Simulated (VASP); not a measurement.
# Al2In3 (P6/mmm) in VASP: single point with PBE

Aim: the single point of Al2In3 with PBE.

Everything below comes from runs of VASP 6.6.1. Logs are shortened: lines on timing, memory, paths and dates and some standing lists are left out, and cuts for length are marked.

## 1. The cell of the first run

It takes space group P6/mmm (No. 191, hexagonal). Conventional cell: a = 5.395 Å, b = 5.395 Å, c = 8.128 Å, α = 90.00°, β = 90.00°, γ = 120.00°. Al (site symmetry 6mm) has 1 Al at 2.69 Å and 1 In at 2.72 Å within 3.5 Å. In (site symmetry -6m2) has 6 In at 3.11 Å and 6 Al at 4.14 Å within 4.2 Å. Within 3.6 Å of In (site symmetry 6/mmm) lie 2 Al at 2.72 Å and 6 In at 3.11 Å.

The cell was generated, and may not be a known phase.

## 2. Single point, PBE

Contents of INCAR:

```
PREC = Accurate
ENCUT = 500
EDIFF = 1E-6
ISMEAR = 0
SIGMA = 0.2
LREAL = F
LASPH = T
NELM = 120
ALGO = Normal
ISIF = 2
LWAVE = F
LCHARG = F
GGA = PE
NBANDS = 30
GGA_COMPAT = F
```

Contents of KPOINTS:

```
Automatic mesh
0
Gamma
  5 5 2
```

Contents of POSCAR:

```
Al2In3
1.0
    5.3950078101      0.0000000000      0.0000000000
   -2.6975039051      4.6722138172      0.0000000000
    0.0000000000      0.0000000000      8.1281229599
Al In
2 3
Direct
    0.0000000000      0.0000000000      0.8346216209
    0.0000000000      0.0000000000      0.1653783791
    0.3333333333      0.6666666667      0.5000000000
    0.6666666667      0.3333333333      0.5000000000
    0.0000000000      0.0000000000      0.5000000000
```

Potentials or basis: VASP PAW PBE potentials, release 64 (Al, In_d).

Run with:

```bash
cat potpaw_PBE.64/Al/POTCAR potpaw_PBE.64/In_d/POTCAR > POTCAR
mpirun -np 1 vasp_std > vasp.out
```

OUTCAR:

```text
PREC = Accurate
   ENCUT = 500
   EDIFF = 1E-6
   ISMEAR = 0
   LREAL = F
   LASPH = T
   NELM = 120
   ISIF = 2
   GGA = PE

 ion  position               nearest neighbor table
   1  0.000  0.000  0.835-   2 2.69   5 2.72
   2  0.000  0.000  0.165-   1 2.69   5 2.72
   3  0.333  0.667  0.500-   4 3.11   5 3.11   4 3.11   5 3.11   5 3.11   4 3.11
   4  0.667  0.333  0.500-   3 3.11   5 3.11   3 3.11   5 3.11   5 3.11   3 3.11
   5  0.000  0.000  0.500-   1 2.72   2 2.72   3 3.11   4 3.11   4 3.11   3 3.11   4 3.11   3 3.11

  LATTYP: Found a hexagonal cell.
 ALAT       =     5.3950078101
 C/A-ratio  =     1.5066007772

  Lattice vectors:

 A1 = (   5.3950078101,   0.0000000000,   0.0000000000)
 A2 = (  -2.6975039051,   4.6722138172,   0.0000000000)
 A3 = (   0.0000000000,   0.0000000000,   8.1281229599)

Analysis of symmetry for initial positions (statically):
=====================================================================
 Subroutine PRICEL returns:
 Original cell was already a primitive cell.

 Routine SETGRP: Setting up the symmetry group for a
 hexagonal supercell.

 Subroutine GETGRP returns: Found 24 space group operations
 (whereof 24 operations were pure point group operations)
 out of a pool of 24 trial point group operations.

The static configuration has the point symmetry D_6h.

Analysis of symmetry for dynamics (positions and initial velocities):
=====================================================================
 Subroutine PRICEL returns:
 Original cell was already a primitive cell.

 Routine SETGRP: Setting up the symmetry group for a
 hexagonal supercell.

 Subroutine GETGRP returns: Found 24 space group operations
 (whereof 24 operations were pure point group operations)
 out of a pool of 24 trial point group operations.

The dynamic configuration has the point symmetry D_6h.

 Subroutine INISYM returns: Found 24 space group operations
 (whereof 24 operations are pure point group operations),
 and found     1 'primitive' translations

----------------------------------------------------------------------------------------

                                     Primitive cell

  volume of cell :     204.8826

  direct lattice vectors                    reciprocal lattice vectors
     5.395007810  0.000000000  0.000000000     0.185356544  0.107015650  0.000000000
    -2.697503905  4.672213817  0.000000000     0.000000000  0.214031301  0.000000000
     0.000000000  0.000000000  8.128122960     0.000000000  0.000000000  0.123029635

  length of vectors
     5.395007810  5.395007810  8.128122960     0.214031301  0.214031301  0.123029635

  position of ions in fractional coordinates (direct lattice)
     0.000000000  0.000000000  0.834621621
     0.000000000  0.000000000  0.165378379
     0.333333333  0.666666667  0.500000000
     0.666666667  0.333333333  0.500000000
     0.000000000  0.000000000  0.500000000

  ion indices of the primitive-cell ions
   primitive index   ion index
                 1           1
                 2           2
                 3           3
                 4           4
                 5           5

----------------------------------------------------------------------------------------

 KPOINTS: Automatic mesh

Automatic generation of k-mesh.
 Grid dimensions read from file:
 generate k-points for:    5    5    2

 Generating k-lattice:

  Cartesian coordinates                     Fractional coordinates (reciprocal lattice)
     0.037071309  0.021403130  0.000000000     0.200000000 -0.000000000  0.000000000
     0.000000000  0.042806260  0.000000000     0.000000000  0.200000000  0.000000000
     0.000000000  0.000000000  0.061514817     0.000000000  0.000000000  0.500000000

  Length of vectors
     0.042806260  0.042806260  0.061514817

  Shift w.r.t. Gamma in fractional coordinates (k-lattice)
     0.000000000  0.000000000  0.000000000

 Subroutine IBZKPT returns following result:
 ===========================================

 Found     10 irreducible k-points:

 Following reciprocal coordinates:
            Coordinates               Weight
  0.000000  0.000000  0.000000      1.000000
  0.200000  0.000000  0.000000      6.000000
  0.400000 -0.000000  0.000000      6.000000
  0.200000  0.200000  0.000000      6.000000
  0.400000  0.200000  0.000000      6.000000
  0.000000  0.000000  0.500000      1.000000
  0.200000  0.000000  0.500000      6.000000
  0.400000 -0.000000  0.500000      6.000000
  0.200000  0.200000  0.500000      6.000000
  0.400000  0.200000  0.500000      6.000000
   k-points           NKPTS =     10   k-points in BZ     NKDIM =     10   number of bands    NBANDS=     30
   number of dos      NEDOS =    301   number of ions     NIONS =      5
   total plane-waves  NPLWV =  96000
   dimension x,y,z NGX =    40 NGY =   40 NGZ =   60
   dimension x,y,z NGXF=    80 NGYF=   80 NGZF=  120
   ions per type =               2   3
   NGX,Y,Z   is equivalent  to a cutoff of  12.33, 12.33, 12.27 a.u.
   NGXF,Y,Z  is equivalent  to a cutoff of  24.65, 24.65, 24.54 a.u.
 SYSTEM =  unknown system
   PREC   = accura    normal or accurate (medium, high low for compatibility)
   ISTART =      0    job   : 0-new  1-cont  2-samecut
   ICHARG =      2    charge: 1-file 2-atom 10-const
   ISPIN  =      1    spin polarized calculation?
   LNONCOLLINEAR =      F non collinear calculations
   LSORBIT =      F    spin-orbit coupling
   LASPH  =      T    aspherical Exc in radial PAW
   ENCUT  =  500.0 eV  36.75 Ry    6.06 a.u.   9.84  9.84 14.82*2*pi/ulx,y,z
   NELM   =    120;   NELMIN=  2; NELMDL= -5     # of ELM steps
   EDIFF  = 0.1E-05   stopping-criterion for ELM
   LREAL  =      F    real-space projection
[... 7 lines left out ...]
   TEBEG  =    0.0;   TEEND  =   0.0 temperature during run
   PSTRESS=    0.0 pullay stress
   NELECT =      45.0000    total number of electrons
   NUPDOWN=      -1.0000    fix difference up-down
   EMIN   =  10.00;   EMAX   =-10.00  energy-range for DOS
   EFERMI =   0.00;   METHOD = LEGACY
   ISMEAR =     0;   SIGMA  =   0.20  broadening in eV -4-tet -1-fermi 0-gaus
   EFERMI_NEDOS =   21; number of points for ismear=-14 and -15
   IALGO  =     38    algorithm
   IMIX   =      4    mixing-type and parameters
     AMIX     =   0.40;   BMIX     =  1.00
     AMIX_MAG =   1.60;   BMIX_MAG =  1.00
  volume/ion in A,a.u.               =      40.98       276.52
  Fermi-wavevector in a.u.,A,eV,Ry     =   0.987743  1.866564 13.274338  0.975636
  Thomas-Fermi vector in A             =   2.119219
   LORBIT       =      0    0 simple, 1 ext, 2 COOP (PROOUT), +10 PAW based schemes
   GGA     = PE    functional components
   LHFCALC =     F    Hartree Fock is set to
   AEXX    =    0.0000 exact exchange contribution
   IVDW    =     0    specifies the selected vdW correction
   LEPSILON=     F    determine dielectric tensor
   LRPA    =     F    only Hartree local field effects (RPA)
 non-spin polarized calculation
 Gauss-broadening in eV      SIGMA  =   0.20
  energy-cutoff  :      500.00
  volume of cell :      204.88
 maximum number of plane-waves:      5210
 NGX is ok and might be reduce to    40

 number of electron      44.9999990 magnetization

 Free energy of the ion-electron system (eV)
  ---------------------------------------------------
  ext. energy  EPLUGINS =         0.00000000
  ---------------------------------------------------
  free energy    TOTEN  =       -11.23200994 eV

  energy without entropy =      -11.10932110  energy(sigma->0) =      -11.17066552

 E-fermi :   2.5321     XC(G=0):  -7.4005

 val. band max:        2.5122012630   @ k =   0.4000  -0.0000   0.0000
 cond. band min:       2.5417413098   @ k =   0.4000   0.2000   0.0000
 fundamental gap:      0.0295400468
 Fermi energy:         2.5321364946

 k-point     1 :       0.0000    0.0000    0.0000
  band No.  band energies     occupation
      1     -12.3473      2.00000
      2     -12.1978      2.00000
      3     -12.1978      2.00000
      4     -12.1233      2.00000
      5     -12.1233      2.00000
      6     -12.0886      2.00000
[... 22 lines left out ...]
     29       5.1026      0.00000
     30       5.1113      0.00000

 k-point     2 :       0.2000    0.0000    0.0000
  band No.  band energies     occupation
      1     -12.3075      2.00000
      2     -12.2592      2.00000
      3     -12.2151      2.00000
      4     -12.1700      2.00000
      5     -12.1645      2.00000
      6     -12.1462      2.00000
[... 22 lines left out ...]
     29       4.9196      0.00000
     30       5.2833      0.00000

 k-point     3 :       0.4000   -0.0000    0.0000
  band No.  band energies     occupation
      1     -12.4269      2.00000
      2     -12.2513      2.00000
      3     -12.2331      2.00000
      4     -12.2292      2.00000
      5     -12.1964      2.00000
      6     -12.1414      2.00000
[... 22 lines left out ...]
     29       5.7150      0.00000
     30       6.6822      0.00000

 k-point     4 :       0.2000    0.2000    0.0000
  band No.  band energies     occupation
      1     -12.3434      2.00000
      2     -12.3402      2.00000
      3     -12.3139      2.00000
      4     -12.1674      2.00000
      5     -12.1599      2.00000
      6     -12.1591      2.00000
[... 154 lines left out ...]
     29       5.5971      0.00000
     30       6.9816      0.00000

 k-point     9 :       0.2000    0.2000    0.5000
  band No.  band energies     occupation
      1     -12.3434      2.00000
      2     -12.3402      2.00000
      3     -12.3139      2.00000
      4     -12.1674      2.00000
      5     -12.1598      2.00000
      6     -12.1591      2.00000
[... 22 lines left out ...]
     29       5.6837      0.00000
     30       7.1670      0.00000

 k-point    10 :       0.4000    0.2000    0.5000
  band No.  band energies     occupation
      1     -12.4290      2.00000
      2     -12.3553      2.00000
      3     -12.3498      2.00000
      4     -12.1750      2.00000
      5     -12.1141      2.00000
      6     -12.0916      2.00000
[... 22 lines left out ...]
     29       5.6755      0.00000
     30       5.7557      0.00000

------------------------ aborting loop because EDIFF is reached ----------------------------------------

  FORCE on cell =-STRESS in cart. coord.  units (eV):
  Direction    XX          YY          ZZ          XY          YZ          ZX
  --------------------------------------------------------------------------------------
  -------------------------------------------------------------------------------------
  Total        0.4280719      0.4280719     -0.0795050     -0.0000000     -0.0000000     -0.0000000
  in kB        3.3475130      3.3475130     -0.6217277     -0.0000000     -0.0000000     -0.0000000
  external PRESSURE =       2.0244328 kB  Pullay stress =       0.0000000 kB

 VOLUME and BASIS-vectors are now :
 -----------------------------------------------------------------------------
  energy-cutoff  :      500.00
  volume of cell :      204.88
      direct lattice vectors                 reciprocal lattice vectors
     5.395007810  0.000000000  0.000000000     0.185356544  0.107015650  0.000000000
    -2.697503905  4.672213817  0.000000000     0.000000000  0.214031301  0.000000000
     0.000000000  0.000000000  8.128122960     0.000000000  0.000000000  0.123029635

 POSITION                                       TOTAL-FORCE (eV/Angst)
 -----------------------------------------------------------------------------------
      0.00000      0.00000      6.78391         0.000000      0.000000     -0.003409
      0.00000      0.00000      1.34422        -0.000000     -0.000000      0.003409
     -0.00000      3.11481      4.06406         0.000000     -0.000000      0.000000
      2.69750      1.55740      4.06406        -0.000000      0.000000      0.000000
      0.00000      0.00000      4.06406         0.000000      0.000000      0.000000
 -----------------------------------------------------------------------------------
    total drift:                               -0.000000      0.000000      0.000000

  FREE ENERGIE OF THE ION-ELECTRON SYSTEM (eV)
  ---------------------------------------------------
  free  energy   TOTEN  =       -11.2320099384 eV

  energy  without entropy=      -11.1093210996  energy(sigma->0) =      -11.17066552
```

Run time: 63 s. Hardware: 1 thread of Intel Xeon (Emerald Rapids), shared host; peak memory 0.3 GiB.

Results:

- Free energy: -11.2320 eV
- Pressure: 0.2 GPa
- Largest force: 0.003 eV/Å
- Band gap on the k mesh: zero (an odd number of electrons rules out a gap without spin polarisation)

Forces on the atoms (eV/Å):
```
Al   0.000  0.000 -0.003
Al   0.000  0.000  0.003
In   0.000  0.000  0.000
In   0.000  0.000  0.000
In   0.000  0.000  0.000
```

Levels at points of the mesh, in eV from the Fermi level:
| k point | band 21 | band 22 | band 23 | band 24 | band 25 | band 26 |
| --- | --- | --- | --- | --- | --- | --- |
| (0.00, 0.00, 0.00) | -0.64 | -0.64 | -0.06 | -0.06 | 1.04 | 1.85 |
| (0.00, 0.00, 0.50) | -0.72 | -0.53 | -0.53 | -0.05 | -0.05 | 1.09 |

Caveat: the k points lie up to 0.39 Å⁻¹ apart, too coarse for converged energies and pressures of a metal; spin-orbit coupling is left out, which moves the levels of the heavy elements.

The gap in the log of VASP goes by the Fermi energy; the results here count the filled bands.